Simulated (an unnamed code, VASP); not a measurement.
**One calculation of BeCd3O4, two programs**

```
Be Cd O
1.0
     4.77721    0.00000    0.00000
     0.00000    4.77721    0.00000
     0.00000    0.00000    4.77721
Be Cd O
1 3 4
Cartesian
  0.0000 0.0000 0.0000
  0.0000 2.3886 2.3886
  2.3886 2.3886 0.0000
  2.3886 0.0000 2.3886
  3.7977 3.7977 0.9795
  3.7977 0.9795 3.7977
  0.9795 3.7977 3.7977
  0.9795 0.9795 0.9795
```

Alike in both runs: functional PBE; k mesh 8 × 8 × 8; occupations fermi-dirac, width 0.15 eV; no spin polarisation.

The unnamed code relaxed the structure, and its values are those at the end. VASP's run is a single point on that final structure, the one shown.

```csv
,VASP,unnamed code
version,VASP 6.6.1,unnamed code
potentials or method,"VASP PAW PBE potentials, release 64 (Be, Cd_sv_GW, O)","scalar-relativistic, plane waves, PAW"
plane-wave cutoff (eV),700,420
valence electrons in the cell,86,86
```

```csv
,VASP,unnamed code,unnamed code less VASP
gap on the k mesh at the Fermi level (eV),none,none,-
pressure (GPa),-0.1,0.0,+0.09
```

A gap of «none» marks a metal or a gap that the smearing closes. The functional is the same, so the differences come from potentials, cutoffs and numerics.

Run times:

- unnamed code: 51 s of wall time on 1 thread of an Arm Neoverse V2, started by `dft run input.yaml --threads 1 --pin off --max-ram 2048MiB --backend cpu --events-out ev --progress --plain --runs-dir out`.

Each run was timed once on a shared host, so it is rough. The unnamed code's time covers its whole relaxation, of 3 steps. The unnamed code was a development build.
